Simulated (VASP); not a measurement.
Write the native input for VASP 6.6.1 that does the following.

- Task: single point
- Functional: PBE
- Potentials or basis: VASP PAW PBE potentials, release 64 (Ta_pv, F)
- Cutoff: 600 eV
- k mesh: 3 × 3 × 3
- Occupations: fermi-dirac, width 0.1 eV
- Spin: no spin polarisation
- Dipole correction: no
- Further INCAR settings: ALGO = Normal; EDIFF = 1e-06; NBANDS = 24

The structure of TaF3 lies in POSCAR:

```
TaF3
1.0
    3.9012000000      0.0000000000      0.0000000000
    0.0000000000      3.9012000000      0.0000000000
    0.0000000000      0.0000000000      3.9012000000
Ta F
1 3
Direct
   -0.0025733333     -0.0011460316      0.0022590788
    0.5031421371      0.0035814553      0.0047808357
   -0.0206594825      0.4957847067     -0.0284465538
    0.0420237486      0.0115501165      0.5021495073
```

The input as run:

INCAR

```
SYSTEM = TaF3
ALGO = Normal
EDIFF = 1E-6
ENCUT = 600
GGA = PE
GGA_COMPAT = .FALSE.
ISIF = 2
ISMEAR = -1
LASPH = .TRUE.
LCHARG = .TRUE.
LELF = .TRUE.
LREAL = .FALSE.
LVHAR = .TRUE.
LWAVE = .FALSE.
NBANDS = 24
NELM = 120
PREC = Accurate
SIGMA = 0.1
```

KPOINTS

```
k-points
0
G
  3 3 3
  0 0 0
```

Potentials or basis: VASP PAW PBE potentials, release 64 (Ta_pv, F).

Command:

```bash
$ cat potpaw_PBE.64/Ta_pv/POTCAR potpaw_PBE.64/F/POTCAR > POTCAR
$ mpirun -np 1 vasp_std > vasp.out
```

It gave:

```
Pressure               : 26.0 GPa
Largest force          : 0.898 eV/Å
Band gap on the k mesh : zero (bands 16 and 17 overlap by 1.95 eV)
```

Caveat: the k points lie up to 0.54 Å⁻¹ apart, too coarse for converged energies and pressures of a metal; spin-orbit coupling is left out, which moves the levels of the heavy elements.

Wall time 19 s on 1 thread of AMD EPYC 7R13 Processor (Zen 3) (shared host), peak memory 0.15 GiB.
